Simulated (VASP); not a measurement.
# TePdS in VASP: single point with PBE+D3(BJ)

Aim: the single point of TePdS with PBE+D3(BJ).

Program: VASP 6.6.1. These are calculated values, not measurements. Logs are shortened: lines on timing, memory, paths and dates and some standing lists are left out, and cuts for length are marked.

### Step 1. The cell of the first run

The cell holds a slab with vacuum, 6 atoms: a = 3.561 Å, b = 3.561 Å, c = 23.636 Å, α = 90.00°, β = 90.00°, γ = 120.00°.

### Step 2. Single point, PBE+D3(BJ)

INCAR

```
ALGO = Normal
DIPOL = 0.5 0.5 0.404
EDIFF = 1E-6
ENCUT = 400
GGA = PE
GGA_COMPAT = False
IDIPOL = 3
ISIF = 2
ISMEAR = 0
IVDW = 12
LASPH = True
LCHARG = True
LDIPOL = True
LELF = True
LREAL = False
LVACPOTAV = True
LVHAR = True
LWAVE = False
NBANDS = 31
NELM = 120
NELMDL = -8
PREC = Accurate
SIGMA = 0.1
```

KPOINTS

```
k-points
0
Gamma
  11 11 1
```

POSCAR

```
TePdS
1.0
    3.5605910190      0.0000000000      0.0000000000
   -1.7802955095      3.0835622749      0.0000000000
    0.0000000000      0.0000000000     23.6361099915
Pd S Te
2 2 2
Direct
    0.0000000000      0.0000000000      0.2666754528
    0.6666666667      0.3333333333      0.5568270470
    0.3333333333      0.6666666667      0.3201903781
    1.0000000000      1.0000000000      0.6103419724
    0.3333333333      0.6666666667      0.1903866584
    1.0000000000      1.0000000000      0.4805382527
```

Potentials or basis: VASP PAW PBE potentials, release 64 (Pd, S, Te).

Command:

```
> cat potpaw_PBE.64/Pd/POTCAR potpaw_PBE.64/S/POTCAR potpaw_PBE.64/Te/POTCAR > POTCAR
> mpirun -np 1 vasp_std > vasp.out
```

OUTCAR:

```text
EDIFF = 1E-6
   ENCUT = 400
   GGA = PE
   ISIF = 2
   ISMEAR = 0
   IVDW = 12
   LASPH = True
   LREAL = False
   NELM = 120
   NELMDL = -8
   PREC = Accurate
 IVDW          = 12

 ion  position               nearest neighbor table
   1  0.000  0.000  0.267-   3 2.41   3 2.41   3 2.41   5 2.73   5 2.73   5 2.73
   2  0.667  0.333  0.557-   4 2.41   4 2.41   4 2.41   6 2.73   6 2.73   6 2.73
   3  0.333  0.667  0.320-   1 2.41   1 2.41   1 2.41   5 3.07
   4  0.000  0.000  0.610-   2 2.41   2 2.41   2 2.41   6 3.07
   5  0.333  0.667  0.190-   1 2.73   1 2.73   1 2.73   3 3.07
   6  0.000  0.000  0.481-   2 2.73   2 2.73   2 2.73   4 3.07

  LATTYP: Found a hexagonal cell.
 ALAT       =     3.5605910190
 C/A-ratio  =     6.6382546789

  Lattice vectors:

 A1 = (   3.5605910190,   0.0000000000,   0.0000000000)
 A2 = (  -1.7802955095,   3.0835622749,   0.0000000000)
 A3 = (   0.0000000000,   0.0000000000,  23.6361099915)

Analysis of symmetry for initial positions (statically):
=====================================================================
 Subroutine PRICEL returns:
 Original cell was already a primitive cell.

 Routine SETGRP: Setting up the symmetry group for a
 hexagonal supercell.

 Subroutine GETGRP returns: Found  6 space group operations
 (whereof  6 operations were pure point group operations)
 out of a pool of 24 trial point group operations.

The static configuration has the point symmetry C_3v.

Analysis of symmetry for dynamics (positions and initial velocities):
=====================================================================
 Subroutine PRICEL returns:
 Original cell was already a primitive cell.

 Routine SETGRP: Setting up the symmetry group for a
 hexagonal supercell.

 Subroutine GETGRP returns: Found  6 space group operations
 (whereof  6 operations were pure point group operations)
 out of a pool of 24 trial point group operations.

The dynamic configuration has the point symmetry C_3v.

 Subroutine INISYM returns: Found  6 space group operations
 (whereof  6 operations are pure point group operations),
 and found     1 'primitive' translations

----------------------------------------------------------------------------------------

                                     Primitive cell

  volume of cell :     259.5080

  direct lattice vectors                    reciprocal lattice vectors
     3.560591019  0.000000000  0.000000000     0.280852250  0.162150122  0.000000000
    -1.780295509  3.083562275  0.000000000     0.000000000  0.324300245  0.000000000
     0.000000000  0.000000000 23.636109991     0.000000000  0.000000000  0.042308146

  length of vectors
     3.560591019  3.560591019 23.636109991     0.324300245  0.324300245  0.042308146

  position of ions in fractional coordinates (direct lattice)
     0.000000000  0.000000000  0.266675453
     0.666666667  0.333333333  0.556827047
     0.333333333  0.666666667  0.320190378
     0.000000000  0.000000000  0.610341972
     0.333333333  0.666666667  0.190386658
     0.000000000  0.000000000  0.480538253

  ion indices of the primitive-cell ions
   primitive index   ion index
                 1           1
                 2           2
                 3           3
                 4           4
                 5           5
                 6           6

----------------------------------------------------------------------------------------

 KPOINTS: k-points

Automatic generation of k-mesh.
 Grid dimensions read from file:
 generate k-points for:   11   11    1

 Generating k-lattice:

  Cartesian coordinates                     Fractional coordinates (reciprocal lattice)
     0.025532023  0.014740920  0.000000000     0.090909091  0.000000000  0.000000000
     0.000000000  0.029481840  0.000000000     0.000000000  0.090909091  0.000000000
     0.000000000  0.000000000  0.042308146     0.000000000  0.000000000  1.000000000

  Length of vectors
     0.029481840  0.029481840  0.042308146

  Shift w.r.t. Gamma in fractional coordinates (k-lattice)
     0.000000000  0.000000000  0.000000000

 Subroutine IBZKPT returns following result:
 ===========================================

 Found     16 irreducible k-points:

 Following reciprocal coordinates:
            Coordinates               Weight
  0.000000  0.000000  0.000000      1.000000
  0.090909  0.000000  0.000000      6.000000
  0.181818 -0.000000  0.000000      6.000000
  0.272727  0.000000  0.000000      6.000000
  0.363636  0.000000  0.000000      6.000000
  0.454545 -0.000000  0.000000      6.000000
[... 8 lines left out ...]
  0.272727  0.272727  0.000000      6.000000
  0.363636  0.272727  0.000000      6.000000
   k-points           NKPTS =     16   k-points in BZ     NKDIM =     16   number of bands    NBANDS=     31
   number of dos      NEDOS =    301   number of ions     NIONS =      6
   total plane-waves  NPLWV =  92160
   dimension x,y,z NGX =    24 NGY =   24 NGZ =  160
   dimension x,y,z NGXF=    48 NGYF=   48 NGZF=  320
   ions per type =               2   2   2
   NGX,Y,Z   is equivalent  to a cutoff of  11.21, 11.21, 11.25 a.u.
   NGXF,Y,Z  is equivalent  to a cutoff of  22.41, 22.41, 22.51 a.u.
 SYSTEM =  unknown system
   PREC   = accura    normal or accurate (medium, high low for compatibility)
   ISTART =      0    job   : 0-new  1-cont  2-samecut
   ICHARG =      2    charge: 1-file 2-atom 10-const
   ISPIN  =      1    spin polarized calculation?
   LNONCOLLINEAR =      F non collinear calculations
   LSORBIT =      F    spin-orbit coupling
   LASPH  =      T    aspherical Exc in radial PAW
   ENCUT  =  400.0 eV  29.40 Ry    5.42 a.u.   5.81  5.81 38.54*2*pi/ulx,y,z
   NELM   =    120;   NELMIN=  2; NELMDL= -8     # of ELM steps
   EDIFF  = 0.1E-05   stopping-criterion for ELM
   LREAL  =      F    real-space projection
   EDIFFG = 0.1E-04   stopping-criterion for IOM
   NSW    =      0    number of steps for IOM
   IBRION =     -1    ionic relax: 0-MD 1-quasi-New 2-CG
   NFREE  =      0    steps in history (QN), initial steepest desc. (CG)
   ISIF   =      2    stress and relaxation
   ISYM   =      2    0-nonsym 1-usesym 2-fastsym
   POTIM  = 0.5000    time-step for ionic-motion
   TEBEG  =    0.0;   TEEND  =   0.0 temperature during run
   PSTRESS=    0.0 pullay stress
   NELECT =      44.0000    total number of electrons
   NUPDOWN=      -1.0000    fix difference up-down
   EMIN   =  10.00;   EMAX   =-10.00  energy-range for DOS
   EFERMI =   0.00;   METHOD = LEGACY
   ISMEAR =     0;   SIGMA  =   0.10  broadening in eV -4-tet -1-fermi 0-gaus
   EFERMI_NEDOS =   21; number of points for ismear=-14 and -15
   IALGO  =     38    algorithm
   IMIX   =      4    mixing-type and parameters
     AMIX     =   0.40;   BMIX     =  1.00
     AMIX_MAG =   1.60;   BMIX_MAG =  1.00
  volume/ion in A,a.u.               =      43.25       291.87
  Fermi-wavevector in a.u.,A,eV,Ry     =   0.906099  1.712278 11.170582  0.821015
  Thomas-Fermi vector in A             =   2.029746
   LORBIT       =      0    0 simple, 1 ext, 2 COOP (PROOUT), +10 PAW based schemes
   GGA     = PE    functional components
   LHFCALC =     F    Hartree Fock is set to
   AEXX    =    0.0000 exact exchange contribution
   IVDW    =    12    specifies the selected vdW correction
   LEPSILON=     F    determine dielectric tensor
   LRPA    =     F    only Hartree local field effects (RPA)
 non-spin polarized calculation
 Gauss-broadening in eV      SIGMA  =   0.10
  energy-cutoff  :      400.00
  volume of cell :      259.51
 maximum number of plane-waves:      4743
 NGX is ok and might be reduce to    24
   NGX = 11   NGY = 11   NGZ = 77

 dipolmoment           0.000000      0.000000     -0.154227 electrons x Angstroem

 number of electron      44.0000004 magnetization

 dipolmoment           0.000000      0.000000      0.068522 electrons x Angstroem

 Free energy of the ion-electron system (eV)
  ---------------------------------------------------
  ext. energy  EPLUGINS =         0.00000000
  ---------------------------------------------------
  free energy    TOTEN  =       -24.57386691 eV

  energy without entropy =      -24.54878849  energy(sigma->0) =      -24.56132770

 E-fermi :   1.2433     XC(G=0):  -5.8986

 val. band max:        1.2273040648   @ k =   0.1818  -0.0000   0.0000
 cond. band min:       1.2587015148   @ k =   0.2727   0.0909   0.0000
 fundamental gap:      0.0313974500
 Fermi energy:         1.2432807659

 k-point     1 :       0.0000    0.0000    0.0000
  band No.  band energies     occupation
      1     -12.7209      2.00000
      2     -12.6771      2.00000
      3     -11.2448      2.00000
      4     -11.1737      2.00000
      5      -4.6921      2.00000
      6      -4.4420      2.00000
[... 23 lines left out ...]
     30       6.3302      0.00000
     31       6.9519      0.00000

 k-point     2 :       0.0909    0.0000    0.0000
  band No.  band energies     occupation
      1     -12.6476      2.00000
      2     -12.6044      2.00000
      3     -11.1738      2.00000
      4     -11.1057      2.00000
      5      -4.6157      2.00000
      6      -4.3718      2.00000
[... 23 lines left out ...]
     30       6.5528      0.00000
     31       7.0997      0.00000

 k-point     3 :       0.1818   -0.0000    0.0000
  band No.  band energies     occupation
      1     -12.4463      2.00000
      2     -12.4048      2.00000
      3     -10.9648      2.00000
      4     -10.9057      2.00000
      5      -4.4353      2.00000
      6      -4.2226      2.00000
[... 431 lines left out ...]
     30       7.0969      0.00000
     31       8.1313      0.00000

 k-point    16 :       0.3636    0.2727    0.0000
  band No.  band energies     occupation
      1     -11.6380      2.00000
      2     -11.6024      2.00000
      3      -9.6959      2.00000
      4      -9.6768      2.00000
      5      -4.4075      2.00000
      6      -4.3964      2.00000
[... 23 lines left out ...]
     30       6.7173      0.00000
     31       8.7661      0.00000

------------------------ aborting loop because EDIFF is reached ----------------------------------------

 Edisp (eV)   -2.11798

 E8    (eV) :    -0.9315

  FORCE on cell =-STRESS in cart. coord.  units (eV):
  Direction    XX          YY          ZZ          XY          YZ          ZX
  --------------------------------------------------------------------------------------
  -------------------------------------------------------------------------------------
  Total      -0.30650    -0.30650    -1.56206     0.00000     0.00000     0.00000
  in kB      -1.89228    -1.89228    -9.64400     0.00000     0.00000     0.00000
  external pressure =       -4.48 kB  Pullay stress =        0.00 kB

 VOLUME and BASIS-vectors are now :
 -----------------------------------------------------------------------------
  energy-cutoff  :      400.00
  volume of cell :      259.51
      direct lattice vectors                 reciprocal lattice vectors
     3.560591019  0.000000000  0.000000000     0.280852250  0.162150122  0.000000000
    -1.780295509  3.083562275  0.000000000     0.000000000  0.324300245  0.000000000
     0.000000000  0.000000000 23.636109991     0.000000000  0.000000000  0.042308146

 POSITION                                       TOTAL-FORCE (eV/Angst)
 -----------------------------------------------------------------------------------
      0.00000      0.00000      6.30317         0.000000      0.000000     -0.004712
      1.78030      1.02785     13.16123        -0.000000     -0.000000     -0.102109
     -0.00000      2.05571      7.56805        -0.000000      0.000000      0.279551
      0.00000      0.00000     14.42611        -0.000000      0.000000     -0.084038
     -0.00000      2.05571      4.50000         0.000000      0.000000     -0.008757
      0.00000      0.00000     11.35805        -0.000000      0.000000     -0.079936
 -----------------------------------------------------------------------------------
    total drift:                               -0.000000     -0.000001     -0.002354

  FREE ENERGIE OF THE ION-ELECTRON SYSTEM (eV)
  ---------------------------------------------------
  free  energy   TOTEN  =       -26.6918472579 eV

  energy  without entropy=      -26.6667688389  energy(sigma->0) =      -26.67930805

 vacuum level on the upper side and lower side of the slab         6.638         5.508
```

Wall time 5.7 min (1 thread of Intel Xeon 8259CL, shared host); peak memory 0.33 GiB.

What came out:

```
Free energy                : -26.6918 eV
Largest force              : 0.280 eV/Å
Band gap on the k mesh     : zero (bands 22 and 23 overlap by 0.96 eV)
Dispersion energy per atom : -0.353 eV
```

Forces in eV/Å, atoms in the order of the input:
```
Pd   0.000  0.000 -0.005
Pd   0.000  0.000 -0.102
S    0.000  0.000  0.280
S    0.000  0.000 -0.084
Te   0.000  0.000 -0.009
Te   0.000  0.000 -0.080
```

Levels at points of the mesh, in eV from the Fermi level:
| k point | band 20 | band 21 | band 22 | band 23 | band 24 | band 25 |
| --- | --- | --- | --- | --- | --- | --- |
| (0.00, 0.00, 0.00) | 0.64 | 0.68 | 0.68 | 1.74 | 1.74 | 1.75 |

Caveat: spin-orbit coupling is left out, which moves the levels of the heavy elements.

The gap in the log of VASP goes by the Fermi energy; the results here count the filled bands.